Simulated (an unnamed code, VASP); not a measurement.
## CsNiSn: VASP beside the unnamed code

```
Cs Ni Sn
1.0
     3.64241    0.00000    0.00000
     0.00000    3.64241    0.00000
     0.00000    0.00000    7.22408
Cs Ni Sn
1 1 1
Direct
  0.00000 0.00000 0.00000
  0.50000 0.50000 0.50000
  0.00000 0.00000 0.50000
```

Alike in both runs: functional PBE; k mesh 6 × 6 × 4; occupations gaussian, width 0.1 eV; no spin polarisation.

The unnamed code relaxed the structure, and its values are those at the end. VASP's run is a single point on that final structure, the one shown.

```csv
,VASP,unnamed code
version,VASP 6.6.1,unnamed code
potentials or method,"VASP PAW PBE potentials, release 64 (Cs_sv, Ni, Sn_d)","scalar-relativistic, plane waves, PAW"
plane-wave cutoff (eV),520,420
valence electrons in the cell,33,41
```

|  | VASP | unnamed code | unnamed code less VASP |
| --- | --- | --- | --- |
| gap on the k mesh at the Fermi level (eV) | none | none | - |
| pressure (GPa) | 0.1 | 0.0 | -0.03 |

A gap of «none» marks a metal or a gap that the smearing closes. With one functional, cell and mesh, what is left measures potentials, basis and numerics. VASP's potentials hold 33 valence electrons a cell and the unnamed code's 41, so a difference there can come from the potentials and not from the codes.

Spin-orbit coupling is off throughout.

Cost of the runs:

- unnamed code: 8.5 s of wall time on 1 thread of an Arm Neoverse V2, started by `dft run input.yaml --threads 1 --pin off --max-ram 2560MiB --backend cpu --events-out ev --progress --plain --runs-dir out`.

Each time is that of a single run on a shared host, so it is rough. The unnamed code's time covers its whole relaxation, of 2 steps. The unnamed code was a development build.
